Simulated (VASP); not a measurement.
# Si2Mo (I4/mmm) in VASP: further runs

The runs below take Si2Mo through single point, with B3LYP, PBE, LDA, PBEsol.

All numbers are computed with VASP 6.6.1; they aren't measurements. Logs are shortened: lines on timing, memory, paths and dates and some standing lists are left out, and cuts for length are marked.

### 1 The cell of the first run

The structure is tetragonal, space group I4/mmm (No. 139). Conventional cell: a = 3.200 Å, b = 3.200 Å, c = 7.861 Å, α = 90.00°, β = 90.00°, γ = 90.00°. Mo (site symmetry 4/mmm) has 10 Si at 2.62 Å and 4 Mo at 3.20 Å within 3.5 Å. Within 3.4 Å of Si (site symmetry 4mm) lie 9 Si at 2.61 to 3.20 Å and 5 Mo at 2.62 Å.

### 2 Single point, B3LYP

The input, POSCAR:

```
Si2Mo
1.0
   -1.6000000000      1.6000000000      3.9305000000
    1.6000000000     -1.6000000000      3.9305000000
    1.6000000000      1.6000000000     -3.9305000000
Mo Si
1 2
Direct
    0.0000000000      0.0000000000      0.0000000000
    0.6670000000      0.6670000000      0.0000000000
    0.3330000000      0.3330000000      0.0000000000
```

The input, INCAR.step1:

```
SYSTEM = Si2Mo
PREC = Accurate
ENCUT = 520
EDIFF = 1E-5
ISMEAR = -1
SIGMA = 0.02
LREAL = .FALSE.
LASPH = .TRUE.
NELM = 60
ALGO = Normal
ISIF = 2
LWAVE = .TRUE.
LCHARG = .FALSE.
NBANDS = 18
GGA = PE
KPAR = 2
```

The input, INCAR.step2:

```
SYSTEM = Si2Mo
PREC = Accurate
ENCUT = 520
EDIFF = 1E-6
ISMEAR = -1
SIGMA = 0.02
LREAL = .FALSE.
LASPH = .TRUE.
NELM = 60
ALGO = Normal
ISIF = 2
LWAVE = .FALSE.
LCHARG = .FALSE.
GGA = B3
LHFCALC = .TRUE.
AEXX = 0.2
AGGAX = 0.72
AGGAC = 0.81
ALDAC = 0.19
PRECFOCK = Normal
NBANDS = 18
ISTART = 1
KPAR = 2
```

The input, KPOINTS:

```
regular mesh
0
G
  6 6 6
  0 0 0
```

Potentials or basis: VASP PAW PBE potentials, release 64 (Mo_sv, Si).

Command:

```
$ cat potpaw_PBE.64/Mo_sv/POTCAR potpaw_PBE.64/Si/POTCAR > POTCAR
$ cp INCAR.step1 INCAR
$ mpirun -np 2 vasp_std > vasp.out
$ cp INCAR.step2 INCAR
$ mpirun -np 2 vasp_std > vasp.out
```

OUTCAR:

```text
SYSTEM = Si2Mo
   PREC = Accurate
   ENCUT = 520
   EDIFF = 1E-6
   ISMEAR = -1
   LREAL = .FALSE.
   LASPH = .TRUE.
   NELM = 60
   ISIF = 2
   GGA = B3
   LHFCALC = .TRUE.
   AEXX = 0.2
   PRECFOCK = Normal
   ISTART = 1

 ion  position               nearest neighbor table
   1  0.000  0.000  0.000-   2 2.62   3 2.62   2 2.62   3 2.62   2 2.62   3 2.62   3 2.62   2 2.62
                             2 2.62   3 2.62
   2  0.667  0.667  0.000-   3 2.61   3 2.61   3 2.61   3 2.61   1 2.62   1 2.62   1 2.62   1 2.62
                             1 2.62   3 2.63
   3  0.333  0.333  0.000-   2 2.61   2 2.61   2 2.61   2 2.61   1 2.62   1 2.62   1 2.62   1 2.62
                             1 2.62   2 2.63

  LATTYP: Found a body centered tetragonal cell.
 ALAT       =     3.2000000000
 C/A-ratio  =     2.4565625000

  Lattice vectors:

 A1 = (  -1.6000000000,   1.6000000000,   3.9305000000)
 A2 = (   1.6000000000,  -1.6000000000,   3.9305000000)
 A3 = (   1.6000000000,   1.6000000000,  -3.9305000000)

Analysis of symmetry for initial positions (statically):
=====================================================================
 Subroutine PRICEL returns:
 Original cell was already a primitive cell.

 Routine SETGRP: Setting up the symmetry group for a
 body centered tetragonal supercell.

 Subroutine GETGRP returns: Found 16 space group operations
 (whereof 16 operations were pure point group operations)
 out of a pool of 16 trial point group operations.

The static configuration has the point symmetry D_4h.

Analysis of symmetry for dynamics (positions and initial velocities):
=====================================================================
 Subroutine PRICEL returns:
 Original cell was already a primitive cell.

 Routine SETGRP: Setting up the symmetry group for a
 body centered tetragonal supercell.

 Subroutine GETGRP returns: Found 16 space group operations
 (whereof 16 operations were pure point group operations)
 out of a pool of 16 trial point group operations.

The dynamic configuration has the point symmetry D_4h.

 Subroutine INISYM returns: Found 16 space group operations
 (whereof 16 operations are pure point group operations),
 and found     1 'primitive' translations

----------------------------------------------------------------------------------------

                                     Primitive cell

  volume of cell :      40.2483

  direct lattice vectors                    reciprocal lattice vectors
    -1.600000000  1.600000000  3.930500000     0.000000000  0.312500000  0.127210279
     1.600000000 -1.600000000  3.930500000     0.312500000  0.000000000  0.127210279
     1.600000000  1.600000000 -3.930500000     0.312500000  0.312500000  0.000000000

  length of vectors
     4.535287229  4.535287229  4.535287229     0.337399918  0.337399918  0.441941738

  position of ions in fractional coordinates (direct lattice)
     0.000000000  0.000000000  0.000000000
     0.667000000  0.667000000  0.000000000
     0.333000000  0.333000000  0.000000000

  ion indices of the primitive-cell ions
   primitive index   ion index
                 1           1
                 2           2
                 3           3

----------------------------------------------------------------------------------------

 KPOINTS: regular mesh

Automatic generation of k-mesh.
 Grid dimensions read from file:
 generate k-points for:    6    6    6

 Generating k-lattice:

  Cartesian coordinates                     Fractional coordinates (reciprocal lattice)
     0.000000000  0.052083333  0.021201713     0.166666667  0.000000000 -0.000000000
     0.052083333  0.000000000  0.021201713     0.000000000  0.166666667 -0.000000000
     0.052083333  0.052083333  0.000000000     0.000000000  0.000000000  0.166666667

  Length of vectors
     0.056233320  0.056233320  0.073656956

  Shift w.r.t. Gamma in fractional coordinates (k-lattice)
     0.000000000  0.000000000  0.000000000

 Subroutine IBZKPT returns following result:
 ===========================================

 Found     30 irreducible k-points:

 Following reciprocal coordinates:
            Coordinates               Weight
  0.000000  0.000000  0.000000      1.000000
  0.166667 -0.000000  0.000000      8.000000
  0.333333 -0.000000  0.000000      8.000000
  0.500000 -0.000000  0.000000      4.000000
  0.166667  0.166667  0.000000      8.000000
  0.333333  0.166667  0.000000     16.000000
[... 16 lines left out ...]
 -0.333333 -0.333333  0.166667      8.000000
 -0.166667 -0.333333  0.166667      8.000000
 [... further k-points ...]
   k-points           NKPTS =     30   k-points in BZ     NKDIM =    216   number of bands    NBANDS=     18
   number of dos      NEDOS =    301   number of ions     NIONS =      3
   total plane-waves  NPLWV =  46656
   dimension x,y,z NGX =    36 NGY =   36 NGZ =   36
   dimension x,y,z NGXF=    72 NGYF=   72 NGZF=   72
   ions per type =               1   2
   NGX,Y,Z   is equivalent  to a cutoff of  13.20, 13.20, 13.20 a.u.
   NGXF,Y,Z  is equivalent  to a cutoff of  26.39, 26.39, 26.39 a.u.
 SYSTEM =  Si2Mo
   PREC   = accura    normal or accurate (medium, high low for compatibility)
   ISTART =      1    job   : 0-new  1-cont  2-samecut
   ICHARG =      0    charge: 1-file 2-atom 10-const
   ISPIN  =      1    spin polarized calculation?
   LNONCOLLINEAR =      F non collinear calculations
   LSORBIT =      F    spin-orbit coupling
   LASPH  =      T    aspherical Exc in radial PAW
   ENCUT  =  520.0 eV  38.22 Ry    6.18 a.u.   8.43  8.43  8.43*2*pi/ulx,y,z
   NELM   =     60;   NELMIN=  2; NELMDL=  0     # of ELM steps
   EDIFF  = 0.1E-05   stopping-criterion for ELM
   LREAL  =      F    real-space projection
   EDIFFG = 0.1E-04   stopping-criterion for IOM
   NSW    =      0    number of steps for IOM
   IBRION =     -1    ionic relax: 0-MD 1-quasi-New 2-CG
   NFREE  =      0    steps in history (QN), initial steepest desc. (CG)
   ISIF   =      2    stress and relaxation
   ISYM   =      3    0-nonsym 1-usesym 2-fastsym
   POTIM  = 0.5000    time-step for ionic-motion
   TEBEG  =    0.0;   TEEND  =   0.0 temperature during run
   PSTRESS=    0.0 pullay stress
   NELECT =      22.0000    total number of electrons
   NUPDOWN=      -1.0000    fix difference up-down
   EMIN   =  10.00;   EMAX   =-10.00  energy-range for DOS
   EFERMI =   0.00;   METHOD = LEGACY
   ISMEAR =    -1;   SIGMA  =   0.02  broadening in eV -4-tet -1-fermi 0-gaus
   EFERMI_NEDOS =   21; number of points for ismear=-14 and -15
   IALGO  =     38    algorithm
   IMIX   =      1    mixing-type and parameters
     AMIX     =   0.40;   BMIX     =  1.00
     AMIX_MAG =   1.60;   BMIX_MAG =  1.00
  volume/ion in A,a.u.               =      13.42        90.54
  Fermi-wavevector in a.u.,A,eV,Ry     =   1.338546  2.529484 24.377614  1.791704
  Thomas-Fermi vector in A             =   2.467007
   LORBIT       =      0    0 simple, 1 ext, 2 COOP (PROOUT), +10 PAW based schemes
   GGA     = B3    functional components
   LHFCALC =     T    Hartree Fock is set to
   PRECFOCK=normal    Normal, Fast or Accurate (Low or Medium for compatibility)
   ENCUT4O =  -1.0   cutoff for four orbital integrals eV
   NKREDX  =     1    reduce k-point grid by
   NKREDY  =     1    reduce k-point grid by
   NKREDZ  =     1    reduce k-point grid by
   AEXX    =    0.2000 exact exchange contribution
   HFSCREEN=    0.0000 screening length (either q_TF or 0.3 A-1)
   HFSCREENC=   0.0000 screening length for correlation (either q_TF or 0.3 A-1)
   ENCUTFOCK=  -1.0 apply spherical cutoff to Coloumb kernel
   IVDW    =     0    specifies the selected vdW correction
   LEPSILON=     F    determine dielectric tensor
   LRPA    =     F    only Hartree local field effects (RPA)
 non-spin polarized calculation
  energy-cutoff  :      520.00
  volume of cell :       40.25
 maximum number of plane-waves:      1112
 NGX is ok and might be reduce to    36

 number of electron      22.0000000 magnetization

 Free energy of the ion-electron system (eV)
  ---------------------------------------------------
  ext. energy  EPLUGINS =         0.00000000
  ---------------------------------------------------
  free energy    TOTEN  =       -24.56026775 eV

  energy without entropy =      -24.56026775  energy(sigma->0) =      -24.56026775

 E-fermi :  12.6634     XC(G=0):  -9.8681

 val. band max:       12.3353106800   @ k =   0.5000   0.5000   0.3333
 cond. band min:      13.0071479841   @ k =  -0.3333   0.5000   0.3333
 fundamental gap:      0.6718373041
 Fermi energy:        12.6633560840

 k-point     1 :       0.0000    0.0000    0.0000
  band No.  band energies     occupation
      1     -51.7236      2.00000
      2     -24.8840      2.00000
      3     -24.7496      2.00000
      4     -24.7496      2.00000
      5      -2.6147      2.00000
      6       5.2295      2.00000
[... 10 lines left out ...]
     17      18.3367      0.00000
     18      18.3367      0.00000

 k-point     2 :       0.1667   -0.0000    0.0000
  band No.  band energies     occupation
      1     -51.7184      2.00000
      2     -24.8786      2.00000
      3     -24.8247      2.00000
      4     -24.7419      2.00000
      5      -2.0751      2.00000
      6       5.1420      2.00000
[... 10 lines left out ...]
     17      19.1997      0.00000
     18      20.7095      0.00000

 k-point     3 :       0.3333   -0.0000    0.0000
  band No.  band energies     occupation
      1     -51.7079      2.00000
      2     -24.9720      2.00000
      3     -24.8665      2.00000
      4     -24.7280      2.00000
      5      -0.5651      2.00000
      6       3.8275      2.00000
[... 10 lines left out ...]
     17      20.3284      0.00000
     18      22.7840      0.00000

 k-point     4 :       0.5000   -0.0000    0.0000
  band No.  band energies     occupation
      1     -51.7027      2.00000
      2     -25.0439      2.00000
      3     -24.8604      2.00000
      4     -24.7211      2.00000
      5       1.5180      2.00000
      6       1.6753      2.00000
[... 375 lines left out ...]
      4     -24.7284      2.00000
      5       0.1085      2.00000
      6       3.1286      2.00000
[... 10 lines left out ...]
     17      19.5192      0.00000
     18      22.1356      0.00000

 k-point    23 :      -0.3333   -0.3333    0.1667
  band No.  band energies     occupation
      1     -51.7131      2.00000
      2     -24.8834      2.00000
      3     -24.8189      2.00000
      4     -24.8146      2.00000
      5      -0.6450      2.00000
      6       2.9534      2.00000
[... 10 lines left out ...]
     17      21.0408      0.00000
     18      21.9851      0.00000

 k-point    24 :      -0.1667   -0.3333    0.1667
  band No.  band energies     occupation
      1     -51.7183      2.00000
      2     -24.8873      2.00000
      3     -24.8248      2.00000
      4     -24.7426      2.00000
      5      -1.4912      2.00000
      6       3.4715      2.00000
[... 10 lines left out ...]
     17      20.3510      0.00000
     18      20.8834      0.00000

 [... further k-points ...]
[... 5 lines left out ...]
  --------------------------------------------------------------------------------------
  -------------------------------------------------------------------------------------
  Total        1.5810062      1.5810062      0.6719563      0.0000000      0.0000000      0.0000000
  in kB       62.9356025     62.9356025     26.7487740      0.0000000      0.0000000      0.0000000
  external PRESSURE =      50.8733263 kB  Pullay stress =       0.0000000 kB

 VOLUME and BASIS-vectors are now :
 -----------------------------------------------------------------------------
  energy-cutoff  :      520.00
  volume of cell :       40.25
      direct lattice vectors                 reciprocal lattice vectors
    -1.600000000  1.600000000  3.930500000     0.000000000  0.312500000  0.127210279
     1.600000000 -1.600000000  3.930500000     0.312500000  0.000000000  0.127210279
     1.600000000  1.600000000 -3.930500000     0.312500000  0.312500000  0.000000000

 POSITION                                       TOTAL-FORCE (eV/Angst)
 -----------------------------------------------------------------------------------
      0.00000      0.00000      0.00000        -0.000000     -0.000000      0.000000
      0.00000      0.00000      5.24329         0.000000      0.000000     -0.453438
      0.00000      0.00000      2.61771        -0.000000     -0.000000      0.453438
 -----------------------------------------------------------------------------------
    total drift:                                0.000000     -0.000000     -0.000000

  FREE ENERGIE OF THE ION-ELECTRON SYSTEM (eV)
  ---------------------------------------------------
  free  energy   TOTEN  =       -24.5602677500 eV

  energy  without entropy=      -24.5602677480  energy(sigma->0) =      -24.56026775
```

It took 85 min on 2 MPI ranks of AMD EPYC 7R13 (Zen 3), shared host; peak memory 0.21 GiB.

Results:

```yaml
Free_energy: -24.5603 eV
Pressure: 5.1 GPa
Largest_force: 0.453 eV/Å
Band_gap_on_the_k_mesh: zero (bands 11 and 12 overlap by 1.49 eV)
```

Forces in eV/Å, atoms in the order of the input:
```
Mo   0.000  0.000  0.000
Si   0.000  0.000 -0.453
Si   0.000  0.000  0.453
```

Caveat: the cell stands under pressure; the PAW data sets were made with another functional, which shifts forces and pressure a little.

### 3 Single point, PBE, non-collinear spin, typed start

The input, INCAR:

```
ALGO = Normal
EDIFF = 1E-6
ENCUT = 520
GGA = PE
ISIF = 2
ISMEAR = -1
LASPH = True
LCHARG = True
LMAXMIX = 4
LNONCOLLINEAR = True
LORBIT = 11
LREAL = False
LVHAR = True
LWAVE = False
MAGMOM = 0.286 0.356 -0.693 0 0 0 0 0 0
NBANDS = 35
NELM = 150
PREC = Accurate
SIGMA = 0.05
```

The input, KPOINTS:

```
k-points
0
Gamma
  9 9 9
```

POSCAR is that of step 2.

Potentials or basis: VASP PAW PBE potentials, release 64 (Mo_sv, Si).

Command:

```
$ cat potpaw_PBE.64/Mo_sv/POTCAR potpaw_PBE.64/Si/POTCAR > POTCAR
$ mpirun -np 1 vasp_ncl > vasp.out
```

OUTCAR:

```text
EDIFF = 1E-6
   ENCUT = 520
   GGA = PE
   ISIF = 2
   ISMEAR = -1
   LASPH = True
   LNONCOLLINEAR = True
   LORBIT = 11
   LREAL = False
   NELM = 150
   PREC = Accurate

 ion  position               nearest neighbor table
   1  0.000  0.000  0.000-   2 2.62   3 2.62   2 2.62   3 2.62   2 2.62   3 2.62   3 2.62   2 2.62
                             2 2.62   3 2.62
   2  0.667  0.667  0.000-   3 2.61   3 2.61   3 2.61   3 2.61   1 2.62   1 2.62   1 2.62   1 2.62
                             1 2.62   3 2.63
   3  0.333  0.333  0.000-   2 2.61   2 2.61   2 2.61   2 2.61   1 2.62   1 2.62   1 2.62   1 2.62
                             1 2.62   2 2.63

  LATTYP: Found a body centered tetragonal cell.
 ALAT       =     3.2000000000
 C/A-ratio  =     2.4565625000

  Lattice vectors:

[... 1119 lines left out ...]
    total drift:                               -0.000000      0.000000     -0.000000

  FREE ENERGIE OF THE ION-ELECTRON SYSTEM (eV)
  ---------------------------------------------------
  free  energy   TOTEN  =       -23.2524451321 eV

  energy  without entropy=      -23.2495378812  energy(sigma->0) =      -23.25099151

 total charge

# of ion       s       p       d       tot
------------------------------------------
    1        2.284   6.206   4.176  12.666
    2        0.741   0.878   0.000   1.618
    3        0.741   0.878   0.000   1.618
--------------------------------------------------
tot          3.765   7.961   4.176  15.903

 magnetization (x)

# of ion       s       p       d       tot
------------------------------------------
    1       -0.000   0.000  -0.000  -0.000
    2        0.000   0.000   0.000   0.000
    3        0.000   0.000   0.000   0.000
--------------------------------------------------
tot          0.000   0.000  -0.000  -0.000

 magnetization (y)

# of ion       s       p       d       tot
------------------------------------------
    1       -0.000   0.000  -0.000  -0.000
    2        0.000   0.000   0.000   0.000
    3        0.000   0.000   0.000   0.000
--------------------------------------------------
tot          0.000   0.000  -0.000  -0.000

 magnetization (z)

# of ion       s       p       d       tot
------------------------------------------
    1        0.000  -0.000   0.000   0.000
    2       -0.000  -0.000   0.000  -0.000
    3       -0.000  -0.000   0.000  -0.000
--------------------------------------------------
tot         -0.000  -0.000   0.000   0.000
```

OSZICAR:

```text
N       E                     dE             d eps       ncg     rms          rms(c)
DAV:   1     0.156381027670E+03    0.15638E+03   -0.11362E+04 26014   0.120E+03
DAV:   2    -0.187081442892E+02   -0.17509E+03   -0.16834E+03 29428   0.333E+02
DAV:   3    -0.240212450854E+02   -0.53131E+01   -0.52065E+01 31689   0.533E+01
DAV:   4    -0.240787819389E+02   -0.57537E-01   -0.57372E-01 30055   0.557E+00
DAV:   5    -0.240794039822E+02   -0.62204E-03   -0.62175E-03 31114   0.582E-01    0.216E+01
DAV:   6    -0.234106067784E+02    0.66880E+00   -0.39115E+00 28045   0.162E+01    0.514E+00
DAV:   7    -0.232872355237E+02    0.12337E+00   -0.56962E-01 27391   0.609E+00    0.470E+00
DAV:   8    -0.232544956291E+02    0.32740E-01   -0.56856E-02 29689   0.201E+00    0.131E+00
DAV:   9    -0.232526580863E+02    0.18375E-02   -0.61092E-03 30077   0.593E-01    0.338E-01
DAV:  10    -0.232524452213E+02    0.21287E-03   -0.44958E-04 29012   0.197E-01    0.171E-01
DAV:  11    -0.232524449470E+02    0.27430E-06   -0.13696E-04 32175   0.103E-01    0.570E-02
DAV:  12    -0.232524456909E+02   -0.74387E-06   -0.16602E-05 28717   0.308E-02    0.193E-02
DAV:  13    -0.232524451321E+02    0.55882E-06   -0.18267E-06 26737   0.955E-03
   1 F= -.23252445E+02 E0= -.23250992E+02  d E =-.290725E-02  mag=    -0.0000    -0.0000     0.0000
```

Wall time 51 min (1 thread of Intel Xeon 8259CL, shared host); peak memory 0.88 GiB.

What came out:

| Quantity | Value |
| --- | --- |
| Free energy | -23.2524 eV |
| Pressure | 2.4 GPa |
| Largest force | 0.302 eV/Å |
| Band gap on the k mesh | zero (bands 22 and 23 overlap by 0.90 eV) |
| Net moment | 0.00 μB per cell |
| Valence electrons inside the program's atomic spheres | Mo 12.67; Si 1.62 |

Forces in eV/Å, atoms in the order of the input:
```
Mo   0.000  0.000  0.000
Si   0.000  0.000 -0.302
Si   0.000  0.000  0.302
```

Stress tensor (GPa, compression positive):
```
2.92 0.00 0.00
0.00 2.92 0.00
0.00 0.00 1.43
```

Moments on the atoms (μB; x, y, z):
```
Mo  0.00 0.00 0.00
Si  0.00 0.00 0.00
Si  0.00 0.00 0.00
```

(Continued in part 2 of 2.)

The gap in the log of VASP goes by the Fermi energy; the results here count the filled bands.